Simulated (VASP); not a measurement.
Here is a VASP 6.6.1 calculation.

The input INCAR:

```
PREC = Accurate
ENCUT = 500
EDIFF = 1E-6
ISMEAR = 0
SIGMA = 0.2
LREAL = F
LASPH = T
NELM = 120
ALGO = Normal
ISIF = 2
LWAVE = F
LCHARG = F
GGA = PE
NBANDS = 39
GGA_COMPAT = F
```

KPOINTS

```
regular mesh
0
Gamma
  3 3 3
```

Contents of POSCAR:

```
SnGeP6
1.0
    7.4146428093      0.0000000000      0.0000000000
   -3.7073214047      6.4212690329      0.0000000000
    0.0000000000      0.0000000000      5.9372820179
Sn Ge P
1 1 6
Direct
    0.3333333333      0.6666666667      0.3522046728
    0.3333333333      0.6666666667      0.8752403619
    0.7109348076      0.7097804672      0.0868848175
    0.2902195328      1.0011543404      0.0868848175
   -0.0011543404      0.2890651924      0.0868848175
    0.2902195328      0.2890651924      0.0868848175
   -0.0011543404      0.7097804672      0.0868848175
    0.7109348076      1.0011543404      0.0868848175
```

Potentials or basis: VASP PAW PBE potentials, release 64 (Sn_d, Ge_d, P).

Launch:

```sh
$ cat potpaw_PBE.64/Sn_d/POTCAR potpaw_PBE.64/Ge_d/POTCAR potpaw_PBE.64/P/POTCAR > POTCAR
$ mpirun -np 1 vasp_std > vasp.out
```

Q: Predict the largest force.

A: 0.102 eV/Å.

Q: What does it give for the pressure?

A: 0.3 GPa.

Q: Estimate the band gap on the k mesh.

A: Zero (bands 29 and 30 overlap by 1.07 eV).

Forces in eV/Å, atoms in the order of the input:
```
Sn   0.000  0.000  0.064
Ge   0.000  0.000 -0.035
P    0.024  0.099 -0.005
P   -0.098 -0.029 -0.005
P    0.074 -0.070 -0.005
P   -0.074 -0.070 -0.005
P   -0.024  0.099 -0.005
P    0.098 -0.029 -0.005
```

Caveat: spin-orbit coupling is left out, which moves the levels of the heavy elements.

The PBE single point behind this (8 atoms in its input) took 2.1 min of wall time on one MPI rank of Intel Xeon (Emerald Rapids). The host was shared with other jobs, which can slow a run.
